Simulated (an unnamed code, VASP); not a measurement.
## One calculation of YN, two programs

The input POSCAR:

```
YN
1.0
    0.0000000000      2.6724375874      2.5698812565
    2.6724375874      0.0000000000      2.5698812565
    2.6724375874      2.6724375874      0.0000000000
Y N
1 1
Direct
    0.0000000000      0.0000000000      0.0000000000
    0.2500000000      0.2500000000      0.2500000000
```

Contents of INCAR.step1:

```
SYSTEM = YN
PREC = Accurate
ENCUT = 520
EDIFF = 1E-5
ISMEAR = 0
SIGMA = 0.01
LREAL = .False.
LASPH = .True.
NELM = 100
ALGO = Normal
ISIF = 2
LWAVE = .True.
NBANDS = 15
GGA = PE
```

Contents of INCAR.step2:

```
SYSTEM = YN
PREC = Accurate
ENCUT = 520
EDIFF = 1E-6
ISMEAR = 0
SIGMA = 0.01
LREAL = .False.
LASPH = .True.
NELM = 100
ALGO = Normal
ISIF = 2
LWAVE = .False.
LCHARG = .True.
GGA = PE
LHFCALC = .True.
HFSCREEN = 0.2079
PRECFOCK = Normal
LELF = .True.
LVHAR = .True.
NBANDS = 15
ISTART = 1
```

File KPOINTS:

```
Automatic mesh
0
Gamma
  6 6 6
  0 0 0
```

Input for the unnamed code:

```yaml
crystal:
  lattice:
    - [0.0, 2.6724375874, 2.5698812565]
    - [2.6724375874, 0.0, 2.5698812565]
    - [2.6724375874, 2.6724375874, 0.0]
  atoms:
    - { symbol: "Y", position: [0.0, 0.0, 0.0] }
    - { symbol: "N", position: [0.25, 0.25, 0.25] }
kpoints:
  mp_grid: { grid: [6, 6, 6] }
  band_path:
    path:
      - [0.0, 0.0, 0.0]
      - [-0.5, -0.5, 0.0]
      - [-0.375, -0.375, 0.25]
      - [-0.375, 0.0, 0.375]
      - [0.0, 0.0, 0.5]
      - [-0.5, -0.25, 0.25]
    npoints: 1
hamiltonian:
  xc: hse06
scf:
  occupations: { method: fixed }
  n_extra_bands: 4
output:
  forces: true
  stress: true
  eigenvalues: true
```

Change from the starting cell: epitaxial_xy strain +1.5%.

Alike in both runs: task single point; functional HSE06; k mesh 6 × 6 × 6; no spin polarisation.

|  | VASP | unnamed code |
| --- | --- | --- |
| version | VASP 6.6.1 | unnamed code |
| potentials or method | VASP PAW PBE potentials, release 64 (Y_sv, N) | plane waves, PAW |
| plane-wave cutoff (eV) | 520 | 420 |
| occupations | gaussian, width 0.01 eV | fixed |
| valence electrons in the cell | 16 | 16 |

```tsv
	VASP	unnamed code	unnamed code less VASP
gap on the k mesh at the Fermi level (eV)	2.97	2.99	+0.018
pressure (GPa)	-1.8	-1.6	+0.25
traceless stress, the component that is largest in VASP (GPa)	0.73	0.72	-0.014
```

The unnamed code's warnings: stress exchange threshold loose, stress scf threshold loose.
